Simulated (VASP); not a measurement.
Write the native input for VASP 6.6.1 that does the following.

```yaml
Task: relaxation of the atoms
Functional: PBE
Potentials_or_basis: VASP PAW PBE potentials, release 64 (Al)
Cutoff: 520 eV
k_mesh: 3 × 3 × 3
Occupations: gaussian, width 0.15 eV
Spin: no spin polarisation
Dipole_correction: no
Further_INCAR_settings: LREAL = Auto; ALGO = Normal; EDIFF = 1e-06; IBRION = 2; EDIFFG = -0.03; NSW = 80
```

The structure of Al (a cell with a defect) lies in POSCAR:

```
Al
1.0
    8.1000000000      0.0000000000      0.0000000000
    0.0000000000      8.1000000000      0.0000000000
    0.0000000000      0.0000000000      8.1000000000
Al
31
Direct
    0.7505691000      0.2484553000     -0.0059205000
    0.7533227000     -0.0006819000      0.2458264000
    0.0024893000      0.0027457000     -0.0077534000
    0.2522895000      0.2519983000      0.0041031000
    0.5028638000      0.4977868000      0.0072925000
    0.7602999000      0.7554159000     -0.0018410000
    0.2473906000     -0.0007779000      0.2430493000
    0.5013744000      0.2479615000      0.2471071000
    0.7567539000      0.5000361000      0.2459049000
    0.5009017000     -0.0054589000      0.5007104000
    0.7468409000      0.2492128000      0.4978233000
    0.7575063000     -0.0011637000      0.7501079000
   -0.0030645000      0.5032270000     -0.0022636000
    0.2537897000      0.7453225000      0.0019004000
   -0.0005339000      0.2495956000      0.2495458000
    0.2520196000      0.4997303000      0.2568603000
    0.5020622000      0.7519284000      0.2515615000
   -0.0057084000     -0.0022960000      0.4978600000
    0.2493966000      0.2429857000      0.5003339000
    0.4999499000      0.4908210000      0.4997721000
    0.7578418000      0.7532576000      0.4994093000
    0.2513390000      0.0050918000      0.7499596000
    0.4941457000      0.2469887000      0.7435580000
    0.7507670000      0.5001943000      0.7531029000
    0.0024741000      0.7547311000      0.2494480000
    0.0001299000      0.4986794000      0.4973696000
    0.2525333000      0.7475773000      0.5003824000
   -0.0104833000      0.2494586000      0.7505290000
    0.2432265000      0.5012407000      0.7561856000
    0.4950746000      0.7545866000      0.7485523000
    0.0028709000      0.7502663000      0.7512766000
```

The input as run:

INCAR

```
ALGO = Normal ; EDIFF = 1E-6
EDIFFG = -0.03 ; ENCUT = 520
GGA = PE ; IBRION = 2
ISIF = 2 ; ISMEAR = 0
KPAR = 4 ; LASPH = T
LCHARG = F ; LREAL = Auto
LWAVE = F ; NELM = 60
NSW = 80 ; PREC = Accurate
SIGMA = 0.15
```

KPOINTS

```
k-points
0
Gamma
  3 3 3
```

Potentials or basis: VASP PAW PBE potentials, release 64 (Al).

The run is started by

```sh
$ cat potpaw_PBE.64/Al/POTCAR > POTCAR
$ mpirun -np 4 vasp_std > vasp.out
```

It gave:

```yaml
Energy_gained_by_relaxing: 7.2 meV/atom
Ionic_steps: 9
Pressure_after_relaxing: -1.2 GPa
Largest_force_after_relaxing: 0.024 eV/Å
Band_gap_on_the_k_mesh: zero (an odd number of electrons rules out a gap without spin polarisation)
```

Wall time 6.2 min on 4 MPI ranks on Intel(R) Xeon(R) 6975P-C (Granite Rapids), on a shared host, peak memory 0.69 GiB a rank.
